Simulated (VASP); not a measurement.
Write the native input for VASP 6.6.1 that does the following.

```yaml
Task: single point
Functional: PBE
Potentials_or_basis: VASP PAW PBE potentials, release 64 (Zr_sv, C)
Cutoff: 520 eV
k_mesh: 10 × 10 × 10
Occupations: fermi-dirac, width 0.05 eV
Spin: no spin polarisation
Dipole_correction: no
k_mesh_for_the_DOS: 15 × 15 × 15
Occupations_for_the_DOS: tetrahedron
Further_INCAR_settings: ALGO = Normal; EDIFF = 1e-06; NBANDS = 15
```

ZrC:

```xyz
2
Lattice="0.0000 2.3650 2.3650 2.3650 0.0000 2.3650 2.3650 2.3650 0.0000" Properties=species:S:1:pos:R:3 pbc="T T T"
Zr    2.3650    2.3650    2.3650
C     0.0000    0.0000    0.0000
```

These files were run (other wordings do the same):

POSCAR

```
ZrC
1.0
    0.0000000000      2.3650000000      2.3650000000
    2.3650000000      0.0000000000      2.3650000000
    2.3650000000      2.3650000000      0.0000000000
Zr C
1 1
Direct
    0.5000000000      0.5000000000      0.5000000000
    0.0000000000      0.0000000000      0.0000000000
```

INCAR.step1

```
PREC = Accurate ; ENCUT = 520
EDIFF = 1E-6 ; ISMEAR = -1
SIGMA = 0.05 ; LREAL = F
LASPH = T ; NELM = 120
ALGO = Normal ; ISIF = 2
LWAVE = F ; LCHARG = T
LMAXMIX = 4 ; GGA = PE
NBANDS = 15 ; GGA_COMPAT = F
NEDOS = 2001 ; LORBIT = 11
```

KPOINTS.step1

```
regular mesh
0
Gamma
  10 10 10
```

INCAR.step2

```
PREC = Accurate ; ENCUT = 520
EDIFF = 1E-6 ; ISMEAR = -5
SIGMA = 0.05 ; LREAL = F
LASPH = T ; NELM = 120
ALGO = Normal ; ISIF = 2
LWAVE = F ; LCHARG = F
LMAXMIX = 4 ; GGA = PE
LORBIT = 10 ; NBANDS = 15
NEDOS = 2001 ; ICHARG = 11
GGA_COMPAT = F
```

KPOINTS.step2

```
regular mesh
0
Gamma
  15 15 15
```

Potentials or basis: VASP PAW PBE potentials, release 64 (Zr_sv, C).

Launch:

```console
$ cat potpaw_PBE.64/Zr_sv/POTCAR potpaw_PBE.64/C/POTCAR > POTCAR
$ cp INCAR.step1 INCAR
$ cp KPOINTS.step1 KPOINTS
$ mpirun -np 1 vasp_std > vasp.out
$ cp INCAR.step2 INCAR
$ cp KPOINTS.step2 KPOINTS
$ mpirun -np 1 vasp_std > vasp.out
```

Results of the run:

The valence electrons inside the program's atomic spheres are Zr 9.81; C 2.35.

Wall time 93 s on 1 thread of Intel Xeon 8259CL (shared host), peak memory 0.18 GiB.
